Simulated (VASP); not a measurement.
Write the native input for VASP 6.6.1 that does the following.

* Task: single point
* Functional: LDA
* Potentials or basis: VASP PAW LDA potentials, release 64 (Ga_d, N_h)
* Cutoff: 910 eV
* k mesh: 12 × 12 × 6
* Occupations: gaussian, width 0.05 eV
* Spin: no spin polarisation
* Dipole correction: no
* Further INCAR settings: ALGO = Normal; EDIFF = 1e-06; NBANDS = 26

The structure of GaN lies in POSCAR:

```
GaN
1.0
    3.1799996605      0.0000000000      0.0000000000
   -1.5899998303      2.7539604900      0.0000000000
    0.0000000000      0.0000000000      5.1660000000
Ga N
2 2
Direct
    0.2547169727      0.6666666667      0.0000000000
    0.5880503061      0.3333333333      0.5000000000
    0.3333333333      0.6666666667      0.3750000000
    0.6666666667      0.3333333333      0.8750000000
```

This cell differs from its parent crystal: all Ga atoms moved -0.250 Å, as atom 1 along Cartesian [1 0 0].

One way to write it, as run:

INCAR

```
SYSTEM = GaN
  PREC = Accurate
  ENCUT = 910
  EDIFF = 1E-6
  ISMEAR = 0
  SIGMA = 0.05
  LREAL = .FALSE.
  LASPH = .TRUE.
  NELM = 120
  ALGO = Normal
  ISIF = 2
  LWAVE = .FALSE.
  LCHARG = .FALSE.
  NBANDS = 26
  GGA_COMPAT = .FALSE.
```

KPOINTS

```
Automatic mesh
0
G
  12 12 6
  0 0 0
```

Potentials or basis: VASP PAW LDA potentials, release 64 (Ga_d, N_h).

Run with:

```sh
$ cat potpaw_LDA.64/Ga_d/POTCAR potpaw_LDA.64/N_h/POTCAR > POTCAR
$ mpirun -np 1 vasp_std > vasp.out
```

Results of the run:

| Quantity | Value |
| --- | --- |
| Pressure | 3.2 GPa |
| Largest force | 3.819 eV/Å |
| Band gap on the k mesh | 1.73 eV |

Caveat: the cell differs from its parent crystal (all Ga atoms moved -0.250 Å, as atom 1 along Cartesian [1 0 0]); the cutoff is under 1.25 times the usual one of these potentials, so pressure, stress and relaxed cells hold a basis-set (Pulay) error; the cell stands under pressure; forces of over 1 eV/Å act on the atoms, so gaps and moduli don't describe the material at rest.

Run time: 3.9 min on 1 thread of Intel(R) Xeon(R) 6975P-C (Granite Rapids), with other jobs on the host, peak memory 0.6 GiB.
